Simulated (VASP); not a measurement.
# Hf3Si2 (P4/mbm) in VASP: single point with PBE+D3(BJ)

Aim: the single point of Hf3Si2 with PBE+D3(BJ).

All numbers are computed with VASP 6.6.1; they aren't measurements. Logs are shortened: lines on timing, memory, paths and dates and some standing lists are left out, and cuts for length are marked.

### 1 The cell of the first run

Symmetry: P4/mbm, No. 127, tetragonal system. The conventional cell has a = 6.976 Å, b = 6.976 Å, c = 3.611 Å, α = 90.00°, β = 90.00°, γ = 90.00°. Within 3.7 Å of Hf (site symmetry m2m) lie 6 Si at 2.69 to 2.77 Å and 11 Hf at 3.15 to 3.65 Å. Within 3.7 Å of Hf (site symmetry 4/m) lie 4 Si at 2.76 Å and 10 Hf at 3.15 to 3.61 Å. Within 3.2 Å of Si (site symmetry m2m) lie 1 Si at 2.44 Å and 8 Hf at 2.69 to 2.77 Å.

### 2 Single point, PBE+D3(BJ)

INCAR

```
ALGO = Fast ; EDIFF = 1E-6
ENCUT = 520 ; GGA = PE
ISIF = 2 ; ISMEAR = 0
IVDW = 12 ; LASPH = T
LCHARG = F ; LREAL = F
LWAVE = F ; NBANDS = 49
NELM = 100 ; PREC = Accurate
SIGMA = 0.1
```

KPOINTS

```
k-points
0
Gamma
  6 6 10
```

POSCAR

```
Hf3Si2
1.0
    6.9762151982      0.0000000000      0.0000000000
    0.0000000000      6.9762151982      0.0000000000
    0.0000000000      0.0000000000      3.6113887580
Hf Si
6 4
Direct
    0.6740018743      0.8259981257      0.5000000000
    0.8259981257      0.3259981257      0.5000000000
    0.3259981257      0.1740018743      0.5000000000
    0.1740018743      0.6740018743      0.5000000000
    0.5000000000      0.5000000000      0.0000000000
    0.0000000000      0.0000000000      0.0000000000
    0.6236059177      0.1236059177      0.0000000000
    0.8763940823      0.6236059177      0.0000000000
    0.1236059177      0.3763940823      0.0000000000
    0.3763940823      0.8763940823      0.0000000000
```

Potentials or basis: VASP PAW PBE potentials, release 64 (Hf_pv, Si).

On the command line:

```bash
$ cat potpaw_PBE.64/Hf_pv/POTCAR potpaw_PBE.64/Si/POTCAR > POTCAR
$ mpirun -np 1 vasp_std > vasp.out
```

OUTCAR:

```text
EDIFF = 1E-6
   ENCUT = 520
   GGA = PE
   ISIF = 2
   ISMEAR = 0
   IVDW = 12
   LASPH = T
   LREAL = F
   NELM = 100
   PREC = Accurate
 IVDW          = 12

 ion  position               nearest neighbor table
   1  0.674  0.826  0.500-   8 2.69   8 2.69  10 2.77   7 2.77   7 2.77  10 2.77   6 3.15   6 3.15
                             5 3.15   5 3.15   3 3.43   4 3.65   2 3.65   2 3.65   4 3.65
   2  0.826  0.326  0.500-   7 2.69   7 2.69   9 2.77   8 2.77   8 2.77   9 2.77   6 3.15   6 3.15
                             5 3.15   5 3.15   4 3.43   1 3.65   1 3.65   3 3.65   3 3.65
   3  0.326  0.174  0.500-   9 2.69   9 2.69  10 2.77  10 2.77   7 2.77   7 2.77   6 3.15   6 3.15
                             5 3.15   5 3.15   1 3.43   4 3.65   2 3.65   2 3.65   4 3.65
   4  0.174  0.674  0.500-  10 2.69  10 2.69   8 2.77   8 2.77   9 2.77   9 2.77   6 3.15   6 3.15
                             5 3.15   5 3.15   2 3.43   1 3.65   3 3.65   1 3.65   3 3.65
   5  0.500  0.500  0.000-   7 2.76   8 2.76   9 2.76  10 2.76   1 3.15   2 3.15   1 3.15   2 3.15
                             3 3.15   4 3.15   3 3.15   4 3.15
   6  0.000  0.000  0.000-   7 2.76   8 2.76   9 2.76  10 2.76   3 3.15   4 3.15   3 3.15   4 3.15
                             1 3.15   2 3.15   1 3.15   2 3.15
   7  0.624  0.124  0.000-  10 2.44   2 2.69   2 2.69   5 2.76   6 2.76   3 2.77   3 2.77   1 2.77
                             1 2.77
   8  0.876  0.624  0.000-   9 2.44   1 2.69   1 2.69   5 2.76   6 2.76   4 2.77   4 2.77   2 2.77
                             2 2.77
   9  0.124  0.376  0.000-   8 2.44   3 2.69   3 2.69   5 2.76   6 2.76   4 2.77   4 2.77   2 2.77
                             2 2.77
  10  0.376  0.876  0.000-   7 2.44   4 2.69   4 2.69   5 2.76   6 2.76   3 2.77   3 2.77   1 2.77
                             1 2.77

  LATTYP: Found a simple tetragonal cell.
 ALAT       =     6.9762151982
 C/A-ratio  =     0.5176716393

  Lattice vectors:

 A1 = (   6.9762151982,   0.0000000000,   0.0000000000)
 A2 = (   0.0000000000,   6.9762151982,   0.0000000000)
 A3 = (   0.0000000000,   0.0000000000,   3.6113887580)

Analysis of symmetry for initial positions (statically):
=====================================================================
 Subroutine PRICEL returns:
 Original cell was already a primitive cell.

 Routine SETGRP: Setting up the symmetry group for a
 simple tetragonal supercell.

 Subroutine GETGRP returns: Found 16 space group operations
 (whereof  8 operations were pure point group operations)
 out of a pool of 16 trial point group operations.

The static configuration has the point symmetry C_4h.
 The point group associated with its full space group is D_4h.

Analysis of symmetry for dynamics (positions and initial velocities):
=====================================================================
 Subroutine PRICEL returns:
 Original cell was already a primitive cell.

 Routine SETGRP: Setting up the symmetry group for a
 simple tetragonal supercell.

 Subroutine GETGRP returns: Found 16 space group operations
 (whereof  8 operations were pure point group operations)
 out of a pool of 16 trial point group operations.

The dynamic configuration has the point symmetry C_4h.
 The point group associated with its full space group is D_4h.

 Subroutine INISYM returns: Found 16 space group operations
 (whereof  8 operations are pure point group operations),
 and found     1 'primitive' translations

----------------------------------------------------------------------------------------

                                     Primitive cell

  volume of cell :     175.7575

  direct lattice vectors                    reciprocal lattice vectors
     6.976215198  0.000000000  0.000000000     0.143344202  0.000000000  0.000000000
     0.000000000  6.976215198  0.000000000     0.000000000  0.143344202  0.000000000
     0.000000000  0.000000000  3.611388758     0.000000000  0.000000000  0.276901787

  length of vectors
     6.976215198  6.976215198  3.611388758     0.143344202  0.143344202  0.276901787

  position of ions in fractional coordinates (direct lattice)
     0.674001874  0.825998126  0.500000000
     0.825998126  0.325998126  0.500000000
     0.325998126  0.174001874  0.500000000
     0.174001874  0.674001874  0.500000000
     0.500000000  0.500000000  0.000000000
     0.000000000  0.000000000  0.000000000
     0.623605918  0.123605918  0.000000000
     0.876394082  0.623605918  0.000000000
     0.123605918  0.376394082  0.000000000
     0.376394082  0.876394082  0.000000000

  ion indices of the primitive-cell ions
   primitive index   ion index
                 1           1
                 2           2
                 3           3
                 4           4
                 5           5
                 6           6
                 7           7
                 8           8
                 9           9
                10          10

----------------------------------------------------------------------------------------

 KPOINTS: k-points

Automatic generation of k-mesh.
 Grid dimensions read from file:
 generate k-points for:    6    6   10

 Generating k-lattice:

  Cartesian coordinates                     Fractional coordinates (reciprocal lattice)
     0.023890700  0.000000000  0.000000000     0.166666667  0.000000000  0.000000000
     0.000000000  0.023890700  0.000000000     0.000000000  0.166666667  0.000000000
     0.000000000  0.000000000  0.027690179     0.000000000  0.000000000  0.100000000

  Length of vectors
     0.023890700  0.023890700  0.027690179

  Shift w.r.t. Gamma in fractional coordinates (k-lattice)
     0.000000000  0.000000000  0.000000000

 Subroutine IBZKPT returns following result:
 ===========================================

 Found     60 irreducible k-points:

 Following reciprocal coordinates:
            Coordinates               Weight
  0.000000  0.000000  0.000000      1.000000
  0.166667  0.000000  0.000000      4.000000
  0.333333  0.000000  0.000000      4.000000
  0.500000  0.000000  0.000000      2.000000
  0.166667  0.166667  0.000000      4.000000
  0.333333  0.166667  0.000000      8.000000
[... 16 lines left out ...]
  0.333333  0.000000  0.200000      8.000000
  0.500000  0.000000  0.200000      4.000000
 [... further k-points ...]
   k-points           NKPTS =     60   k-points in BZ     NKDIM =     60   number of bands    NBANDS=     49
   number of dos      NEDOS =    301   number of ions     NIONS =     10
   total plane-waves  NPLWV =  81648
   dimension x,y,z NGX =    54 NGY =   54 NGZ =   28
   dimension x,y,z NGXF=   108 NGYF=  108 NGZF=   56
   ions per type =               6   4
   NGX,Y,Z   is equivalent  to a cutoff of  12.87, 12.87, 12.89 a.u.
   NGXF,Y,Z  is equivalent  to a cutoff of  25.74, 25.74, 25.78 a.u.
 SYSTEM =  unknown system
   PREC   = accura    normal or accurate (medium, high low for compatibility)
   ISTART =      0    job   : 0-new  1-cont  2-samecut
   ICHARG =      2    charge: 1-file 2-atom 10-const
   ISPIN  =      1    spin polarized calculation?
   LNONCOLLINEAR =      F non collinear calculations
   LSORBIT =      F    spin-orbit coupling
   LASPH  =      T    aspherical Exc in radial PAW
   ENCUT  =  520.0 eV  38.22 Ry    6.18 a.u.  12.97 12.97  6.71*2*pi/ulx,y,z
   NELM   =    100;   NELMIN=  2; NELMDL= -5     # of ELM steps
   EDIFF  = 0.1E-05   stopping-criterion for ELM
   LREAL  =      F    real-space projection
   EDIFFG = 0.1E-04   stopping-criterion for IOM
   NSW    =      0    number of steps for IOM
   IBRION =     -1    ionic relax: 0-MD 1-quasi-New 2-CG
   NFREE  =      0    steps in history (QN), initial steepest desc. (CG)
   ISIF   =      2    stress and relaxation
   ISYM   =      2    0-nonsym 1-usesym 2-fastsym
   POTIM  = 0.5000    time-step for ionic-motion
   TEBEG  =    0.0;   TEEND  =   0.0 temperature during run
   PSTRESS=    0.0 pullay stress
   NELECT =      76.0000    total number of electrons
   NUPDOWN=      -1.0000    fix difference up-down
   EMIN   =  10.00;   EMAX   =-10.00  energy-range for DOS
   EFERMI =   0.00;   METHOD = LEGACY
   ISMEAR =     0;   SIGMA  =   0.10  broadening in eV -4-tet -1-fermi 0-gaus
   EFERMI_NEDOS =   21; number of points for ismear=-14 and -15
   IALGO  =     68    algorithm
   IMIX   =      4    mixing-type and parameters
     AMIX     =   0.40;   BMIX     =  1.00
     AMIX_MAG =   1.60;   BMIX_MAG =  1.00
  volume/ion in A,a.u.               =      17.58       118.61
  Fermi-wavevector in a.u.,A,eV,Ry     =   1.237964  2.339413 20.851677  1.532555
  Thomas-Fermi vector in A             =   2.372509
   LORBIT       =      0    0 simple, 1 ext, 2 COOP (PROOUT), +10 PAW based schemes
   GGA     = PE    functional components
   LHFCALC =     F    Hartree Fock is set to
   AEXX    =    0.0000 exact exchange contribution
   IVDW    =    12    specifies the selected vdW correction
   LEPSILON=     F    determine dielectric tensor
   LRPA    =     F    only Hartree local field effects (RPA)
 non-spin polarized calculation
 RMM-DIIS sequential band-by-band and
 Gauss-broadening in eV      SIGMA  =   0.10
  energy-cutoff  :      520.00
  volume of cell :      175.76
 maximum number of plane-waves:      4780
 NGX is ok and might be reduce to    54
   NGX = 25   NGY = 25   NGZ = 13

 number of electron      76.0000009 magnetization

 Free energy of the ion-electron system (eV)
  ---------------------------------------------------
  ext. energy  EPLUGINS =         0.00000000
  ---------------------------------------------------
  free energy    TOTEN  =       -89.17504999 eV

  energy without entropy =      -89.14115433  energy(sigma->0) =      -89.15810216

 E-fermi :   6.6934     XC(G=0): -11.6355

 val. band max:        6.6834388228   @ k =   0.5000   0.3333   0.1000
 cond. band min:       6.6978034567   @ k =   0.3333   0.1667   0.3000
 fundamental gap:      0.0143646339
 Fermi energy:         6.6934352578

 k-point     1 :       0.0000    0.0000    0.0000
  band No.  band energies     occupation
      1     -23.6448      2.00000
      2     -23.6448      2.00000
      3     -23.6026      2.00000
      4     -23.5109      2.00000
      5     -23.4826      2.00000
      6     -23.4413      2.00000
[... 41 lines left out ...]
     48       9.9169      0.00000
     49      10.4760      0.00000

 k-point     2 :       0.1667    0.0000    0.0000
  band No.  band energies     occupation
      1     -23.6473      2.00000
      2     -23.6379      2.00000
      3     -23.5793      2.00000
      4     -23.5057      2.00000
      5     -23.5026      2.00000
      6     -23.4618      2.00000
[... 41 lines left out ...]
     48      10.1847      0.00000
     49      10.4236      0.00000

 k-point     3 :       0.3333    0.0000    0.0000
  band No.  band energies     occupation
      1     -23.6378      2.00000
      2     -23.6205      2.00000
      3     -23.5406      2.00000
      4     -23.5406      2.00000
      5     -23.4939      2.00000
      6     -23.4909      2.00000
[... 41 lines left out ...]
     48       9.8697      0.00000
     49       9.9497      0.00000

 k-point     4 :       0.5000    0.0000    0.0000
  band No.  band energies     occupation
      1     -23.6171      2.00000
      2     -23.6171      2.00000
      3     -23.5533      2.00000
      4     -23.5533      2.00000
      5     -23.4692      2.00000
      6     -23.4692      2.00000
[... 977 lines left out ...]
     48       9.8886      0.00000
     49      10.0751      0.00000

 k-point    23 :       0.3333    0.0000    0.2000
  band No.  band energies     occupation
      1     -23.6197      2.00000
      2     -23.6139      2.00000
      3     -23.5931      2.00000
      4     -23.5664      2.00000
      5     -23.5203      2.00000
      6     -23.4984      2.00000
[... 41 lines left out ...]
     48      10.1873      0.00000
     49      10.6029      0.00000

 k-point    24 :       0.5000    0.0000    0.2000
  band No.  band energies     occupation
      1     -23.6198      2.00000
      2     -23.6198      2.00000
      3     -23.5842      2.00000
      4     -23.5842      2.00000
      5     -23.5064      2.00000
      6     -23.5064      2.00000
[... 41 lines left out ...]
     48      10.1617      0.00000
     49      10.4980      0.00000

 [... further k-points ...]

------------------------ aborting loop because EDIFF is reached ----------------------------------------

 Edisp (eV)   -4.83537

 E8    (eV) :    -2.3899

  FORCE on cell =-STRESS in cart. coord.  units (eV):
  Direction    XX          YY          ZZ          XY          YZ          ZX
  --------------------------------------------------------------------------------------
  -------------------------------------------------------------------------------------
  Total      -0.21839    -0.21839    -0.15000     0.00000    -0.00000     0.00000
  in kB      -1.99078    -1.99078    -1.36739     0.00000    -0.00000     0.00000
  external pressure =       -1.78 kB  Pullay stress =        0.00 kB

 VOLUME and BASIS-vectors are now :
 -----------------------------------------------------------------------------
  energy-cutoff  :      520.00
  volume of cell :      175.76
      direct lattice vectors                 reciprocal lattice vectors
     6.976215198  0.000000000  0.000000000     0.143344202  0.000000000  0.000000000
     0.000000000  6.976215198  0.000000000     0.000000000  0.143344202  0.000000000
     0.000000000  0.000000000  3.611388758     0.000000000  0.000000000  0.276901787

 POSITION                                       TOTAL-FORCE (eV/Angst)
 -----------------------------------------------------------------------------------
      4.70198      5.76234      1.80569         0.002414     -0.002414      0.000000
      5.76234      2.27423      1.80569        -0.002414     -0.002414     -0.000000
      2.27423      1.21387      1.80569        -0.002414      0.002414     -0.000000
      1.21387      4.70198      1.80569         0.002414      0.002414     -0.000000
      3.48811      3.48811      0.00000         0.000000      0.000000     -0.000000
      0.00000      0.00000      0.00000         0.000000      0.000000     -0.000000
      4.35041      0.86230      0.00000        -0.003860     -0.003860     -0.000000
      6.11391      4.35041      0.00000         0.003860     -0.003860     -0.000000
      0.86230      2.62581      0.00000        -0.003860      0.003860      0.000000
      2.62581      6.11391      0.00000         0.003860      0.003860      0.000000
 -----------------------------------------------------------------------------------
    total drift:                                0.000000      0.000000     -0.000000

  FREE ENERGIE OF THE ION-ELECTRON SYSTEM (eV)
  ---------------------------------------------------
  free  energy   TOTEN  =       -94.0104196778 eV

  energy  without entropy=      -93.9765240196  energy(sigma->0) =      -93.99347185
```

Run time: 6.5 min. Hardware: 1 thread of Intel Xeon 6975P-C (Granite Rapids), shared host; peak memory 0.53 GiB.

What came out:

```
Free energy                : -94.0104 eV
Pressure                   : -0.2 GPa
Largest force              : 0.005 eV/Å
Band gap on the k mesh     : zero (bands 38 and 39 overlap by 1.33 eV)
Dispersion energy per atom : -0.484 eV
```

Forces in eV/Å, atoms in the order of the input:
```
Hf   0.002 -0.002  0.000
Hf  -0.002 -0.002  0.000
Hf  -0.002  0.002  0.000
Hf   0.002  0.002  0.000
Hf   0.000  0.000  0.000
Hf   0.000  0.000  0.000
Si  -0.004 -0.004  0.000
Si   0.004 -0.004  0.000
Si  -0.004  0.004  0.000
Si   0.004  0.004  0.000
```

Caveat: spin-orbit coupling is left out, which moves the levels of the heavy elements.
